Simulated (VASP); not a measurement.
# TiS2 in VASP: single point with PBEsol+D3(BJ)

Aim: the single point of TiS2 with PBEsol+D3(BJ).

Program: VASP 6.6.1. These are calculated values, not measurements. Logs are shortened: lines on timing, memory, paths and dates and some standing lists are left out, and cuts for length are marked.

**1. The cell of the first run**

The cell holds a slab with vacuum, 3 atoms: a = 3.280 Å, b = 3.280 Å, c = 24.420 Å, α = 90.00°, β = 90.00°, γ = 120.00°.

**2. Single point, PBEsol+D3(BJ)**

Input file INCAR:

```
SYSTEM = TiS2
PREC = Accurate
ENCUT = 400
EDIFF = 1E-6
ISMEAR = 0
SIGMA = 0.04
LREAL = .False.
LASPH = .True.
NELM = 120
ALGO = Normal
ISIF = 2
LWAVE = .False.
LCHARG = .False.
LDIPOL = .True.
IDIPOL = 3
DIPOL = 0.5 0.5 0.636
GGA = PS
IVDW = 12
NBANDS = 19
GGA_COMPAT = .False.
NELMDL = -8
```

Input file KPOINTS:

```
Automatic mesh
0
Gamma
  12 12 1
  0 0 0
```

Input file POSCAR:

```
TiS2
1.0
    3.2803609098      0.0000000000      0.0000000000
   -1.6401804549      2.8408758815      0.0000000000
    0.0000000000      0.0000000000     24.4200000000
S Ti
2 1
Direct
    0.6666666667      0.3333333333      0.5766370983
    0.0000000000      0.0000000000      0.6949906751
    0.3333333333      0.6666666667      0.6354334043
```

Potentials or basis: VASP PAW PBE potentials, release 64 (S, Ti_sv).

Run with:

```console
$ cat potpaw_PBE.64/S/POTCAR potpaw_PBE.64/Ti_sv/POTCAR > POTCAR
$ mpirun -np 1 vasp_std > vasp.out
```

OUTCAR:

```text
SYSTEM = TiS2
   PREC = Accurate
   ENCUT = 400
   EDIFF = 1E-6
   ISMEAR = 0
   LREAL = .False.
   LASPH = .True.
   NELM = 120
   ISIF = 2
   GGA = PS
   IVDW = 12
   NELMDL = -8
 IVDW          = 12

 ion  position               nearest neighbor table
   1  0.667  0.333  0.577-   3 2.38   3 2.38   3 2.38
   2  0.000  0.000  0.695-   3 2.39   3 2.39   3 2.39
   3  0.333  0.667  0.635-   1 2.38   1 2.38   1 2.38   2 2.39   2 2.39   2 2.39

  LATTYP: Found a hexagonal cell.
 ALAT       =     3.2803609098
 C/A-ratio  =     7.4443028287

  Lattice vectors:

 A1 = (   3.2803609098,   0.0000000000,   0.0000000000)
 A2 = (  -1.6401804549,   2.8408758815,   0.0000000000)
 A3 = (   0.0000000000,   0.0000000000,  24.4200000000)

Analysis of symmetry for initial positions (statically):
=====================================================================
 Subroutine PRICEL returns:
 Original cell was already a primitive cell.

 Routine SETGRP: Setting up the symmetry group for a
 hexagonal supercell.

 Subroutine GETGRP returns: Found  6 space group operations
 (whereof  6 operations were pure point group operations)
 out of a pool of 24 trial point group operations.

The static configuration has the point symmetry C_3v.

Analysis of symmetry for dynamics (positions and initial velocities):
=====================================================================
 Subroutine PRICEL returns:
 Original cell was already a primitive cell.

 Routine SETGRP: Setting up the symmetry group for a
 hexagonal supercell.

 Subroutine GETGRP returns: Found  6 space group operations
 (whereof  6 operations were pure point group operations)
 out of a pool of 24 trial point group operations.

The dynamic configuration has the point symmetry C_3v.

 Subroutine INISYM returns: Found  6 space group operations
 (whereof  6 operations are pure point group operations),
 and found     1 'primitive' translations

----------------------------------------------------------------------------------------

                                     Primitive cell

  volume of cell :     227.5724

  direct lattice vectors                    reciprocal lattice vectors
     3.280360910  0.000000000  0.000000000     0.304844506  0.176002057  0.000000000
    -1.640180455  2.840875882  0.000000000     0.000000000  0.352004115  0.000000000
     0.000000000  0.000000000 24.420000000     0.000000000  0.000000000  0.040950041

  length of vectors
     3.280360910  3.280360910 24.420000000     0.352004115  0.352004115  0.040950041

  position of ions in fractional coordinates (direct lattice)
     0.666666667  0.333333333  0.576637098
     0.000000000  0.000000000  0.694990675
     0.333333333  0.666666667  0.635433404

  ion indices of the primitive-cell ions
   primitive index   ion index
                 1           1
                 2           2
                 3           3

----------------------------------------------------------------------------------------

 KPOINTS: Automatic mesh

Automatic generation of k-mesh.
 Grid dimensions read from file:
 generate k-points for:   12   12    1

 Generating k-lattice:

  Cartesian coordinates                     Fractional coordinates (reciprocal lattice)
     0.025403709  0.014666838  0.000000000     0.083333333 -0.000000000  0.000000000
     0.000000000  0.029333676  0.000000000     0.000000000  0.083333333  0.000000000
     0.000000000  0.000000000  0.040950041     0.000000000  0.000000000  1.000000000

  Length of vectors
     0.029333676  0.029333676  0.040950041

  Shift w.r.t. Gamma in fractional coordinates (k-lattice)
     0.000000000  0.000000000  0.000000000

 Subroutine IBZKPT returns following result:
 ===========================================

 Found     19 irreducible k-points:

 Following reciprocal coordinates:
            Coordinates               Weight
  0.000000  0.000000  0.000000      1.000000
  0.083333  0.000000  0.000000      6.000000
  0.166667 -0.000000  0.000000      6.000000
  0.250000  0.000000  0.000000      6.000000
  0.333333 -0.000000  0.000000      6.000000
  0.416667 -0.000000  0.000000      6.000000
[... 11 lines left out ...]
  0.333333  0.250000  0.000000     12.000000
  0.333333  0.333333  0.000000      2.000000
   k-points           NKPTS =     19   k-points in BZ     NKDIM =     19   number of bands    NBANDS=     19
   number of dos      NEDOS =    301   number of ions     NIONS =      3
   total plane-waves  NPLWV =  92160
   dimension x,y,z NGX =    24 NGY =   24 NGZ =  160
   dimension x,y,z NGXF=    48 NGYF=   48 NGZF=  320
   ions per type =               2   1
   NGX,Y,Z   is equivalent  to a cutoff of  12.16, 12.16, 10.89 a.u.
   NGXF,Y,Z  is equivalent  to a cutoff of  24.33, 24.33, 21.78 a.u.
 SYSTEM =  TiS2
   PREC   = accura    normal or accurate (medium, high low for compatibility)
   ISTART =      0    job   : 0-new  1-cont  2-samecut
   ICHARG =      2    charge: 1-file 2-atom 10-const
   ISPIN  =      1    spin polarized calculation?
   LNONCOLLINEAR =      F non collinear calculations
   LSORBIT =      F    spin-orbit coupling
   LASPH  =      T    aspherical Exc in radial PAW
   ENCUT  =  400.0 eV  29.40 Ry    5.42 a.u.   5.35  5.35 39.82*2*pi/ulx,y,z
   NELM   =    120;   NELMIN=  2; NELMDL= -8     # of ELM steps
   EDIFF  = 0.1E-05   stopping-criterion for ELM
   LREAL  =      F    real-space projection
   EDIFFG = 0.1E-04   stopping-criterion for IOM
   NSW    =      0    number of steps for IOM
   IBRION =     -1    ionic relax: 0-MD 1-quasi-New 2-CG
   NFREE  =      0    steps in history (QN), initial steepest desc. (CG)
   ISIF   =      2    stress and relaxation
   ISYM   =      2    0-nonsym 1-usesym 2-fastsym
   POTIM  = 0.5000    time-step for ionic-motion
   TEBEG  =    0.0;   TEEND  =   0.0 temperature during run
   PSTRESS=    0.0 pullay stress
   NELECT =      24.0000    total number of electrons
   NUPDOWN=      -1.0000    fix difference up-down
   EMIN   =  10.00;   EMAX   =-10.00  energy-range for DOS
   EFERMI =   0.00;   METHOD = LEGACY
   ISMEAR =     0;   SIGMA  =   0.04  broadening in eV -4-tet -1-fermi 0-gaus
   EFERMI_NEDOS =   21; number of points for ismear=-14 and -15
   IALGO  =     38    algorithm
   IMIX   =      4    mixing-type and parameters
     AMIX     =   0.40;   BMIX     =  1.00
     AMIX_MAG =   1.60;   BMIX_MAG =  1.00
  volume/ion in A,a.u.               =      75.86       511.91
  Fermi-wavevector in a.u.,A,eV,Ry     =   0.773462  1.461630  8.139587  0.598243
  Thomas-Fermi vector in A             =   1.875311
   LORBIT       =      0    0 simple, 1 ext, 2 COOP (PROOUT), +10 PAW based schemes
   GGA     = PS    functional components
   LHFCALC =     F    Hartree Fock is set to
   AEXX    =    0.0000 exact exchange contribution
   IVDW    =    12    specifies the selected vdW correction
   LEPSILON=     F    determine dielectric tensor
   LRPA    =     F    only Hartree local field effects (RPA)
 non-spin polarized calculation
 Gauss-broadening in eV      SIGMA  =   0.04
  energy-cutoff  :      400.00
  volume of cell :      227.57
 maximum number of plane-waves:      4183
 NGX is ok and might be reduce to    24
   NGX = 11   NGY = 11   NGZ = 79

 dipolmoment           0.000000      0.000000     -0.000214 electrons x Angstroem

 number of electron      23.9999990 magnetization

 dipolmoment           0.000000      0.000000      0.002567 electrons x Angstroem

 Free energy of the ion-electron system (eV)
  ---------------------------------------------------
  ext. energy  EPLUGINS =         0.00000000
  ---------------------------------------------------
  free energy    TOTEN  =       -21.03656050 eV

  energy without entropy =      -21.03589050  energy(sigma->0) =      -21.03622550

 E-fermi :  -2.9784     XC(G=0):  -2.9106

 val. band max:       -2.9848185087   @ k =   0.5000   0.0000   0.0000
 cond. band min:      -2.9287411881   @ k =   0.4167  -0.0000   0.0000
 fundamental gap:      0.0560773206
 Fermi energy:        -2.9783788533

 k-point     1 :       0.0000    0.0000    0.0000
  band No.  band energies     occupation
      1     -60.0589      2.00000
      2     -36.4346      2.00000
      3     -36.3459      2.00000
      4     -36.3459      2.00000
      5     -16.7542      2.00000
      6     -15.5127      2.00000
[... 11 lines left out ...]
     18       2.3567      0.00000
     19       2.5146      0.00000

 k-point     2 :       0.0833    0.0000    0.0000
  band No.  band energies     occupation
      1     -60.0575      2.00000
      2     -36.4318      2.00000
      3     -36.3595      2.00000
      4     -36.3489      2.00000
      5     -16.6599      2.00000
      6     -15.4756      2.00000
[... 11 lines left out ...]
     18       2.5046      0.00000
     19       2.6510      0.00000

 k-point     3 :       0.1667   -0.0000    0.0000
  band No.  band energies     occupation
      1     -60.0536      2.00000
      2     -36.4242      2.00000
      3     -36.3965      2.00000
      4     -36.3573      2.00000
      5     -16.3896      2.00000
      6     -15.3708      2.00000
[... 11 lines left out ...]
     18       2.8987      0.00000
     19       3.0425      0.00000

 k-point     4 :       0.2500    0.0000    0.0000
  band No.  band energies     occupation
      1     -60.0484      2.00000
      2     -36.4469      2.00000
      3     -36.4134      2.00000
      4     -36.3686      2.00000
      5     -15.9845      2.00000
      6     -15.2177      2.00000
[... 297 lines left out ...]
     18       4.6737      0.00000
     19       4.8841      0.00000

 k-point    18 :       0.3333    0.2500    0.0000
  band No.  band energies     occupation
      1     -60.0358      2.00000
      2     -36.5089      2.00000
      3     -36.4508      2.00000
      4     -36.3889      2.00000
      5     -14.8352      2.00000
      6     -14.7422      2.00000
[... 11 lines left out ...]
     18       4.7459      0.00000
     19       4.9866      0.00000

 k-point    19 :       0.3333    0.3333    0.0000
  band No.  band energies     occupation
      1     -60.0350      2.00000
      2     -36.4844      2.00000
      3     -36.4835      2.00000
      4     -36.3875      2.00000
      5     -14.7651      2.00000
      6     -14.7071      2.00000
[... 11 lines left out ...]
     18       4.7689      0.00000
     19       5.4965      0.00000

------------------------ aborting loop because EDIFF is reached ----------------------------------------

 vacuum level on the upper side and lower side of the slab       (xc-potential included)         0.017        -0.031

 Edisp (eV)   -0.66242

 E8    (eV) :    -0.4343

  FORCE on cell =-STRESS in cart. coord.  units (eV):
  Direction    XX          YY          ZZ          XY          YZ          ZX
  --------------------------------------------------------------------------------------
  -------------------------------------------------------------------------------------
  Total       0.79477     0.79477     0.09949     0.00000    -0.00000     0.00000
  in kB       5.59543     5.59543     0.70043     0.00000    -0.00000     0.00000
  external pressure =        3.96 kB  Pullay stress =        0.00 kB

 VOLUME and BASIS-vectors are now :
 -----------------------------------------------------------------------------
  energy-cutoff  :      400.00
  volume of cell :      227.57
      direct lattice vectors                 reciprocal lattice vectors
     3.280360910  0.000000000  0.000000000     0.304844506  0.176002057  0.000000000
    -1.640180455  2.840875882  0.000000000     0.000000000  0.352004115  0.000000000
     0.000000000  0.000000000 24.420000000     0.000000000  0.000000000  0.040950041

 POSITION                                       TOTAL-FORCE (eV/Angst)
 -----------------------------------------------------------------------------------
      1.64018      0.94696     14.08148        -0.000000     -0.000000     -0.147382
      0.00000      0.00000     16.97167        -0.000000     -0.000000     -0.007760
     -0.00000      1.89392     15.51728         0.000000      0.000000      0.155142
 -----------------------------------------------------------------------------------
    total drift:                                0.000000     -0.000000     -0.000380

  FREE ENERGIE OF THE ION-ELECTRON SYSTEM (eV)
  ---------------------------------------------------
  free  energy   TOTEN  =       -21.6989757201 eV

  energy  without entropy=      -21.6983057187  energy(sigma->0) =      -21.69864072

 vacuum level on the upper side and lower side of the slab         2.791         2.741
```

Wall time 86 s (1 thread of Intel Xeon 8481C, shared host); peak memory 0.31 GiB.

What came out:

```
Free energy                : -21.6990 eV
Largest force              : 0.155 eV/Å
Band gap on the k mesh     : zero (bands 12 and 13 overlap by 0.43 eV)
Dispersion energy per atom : -0.221 eV
```

Forces in eV/Å, atoms in the order of the input:
```
S    0.000  0.000 -0.147
S    0.000  0.000 -0.008
Ti   0.000  0.000  0.155
```

Caveat: the PAW data sets were made with another functional, which shifts forces and pressure a little.

The gap in the log of VASP goes by the Fermi energy; the results here count the filled bands.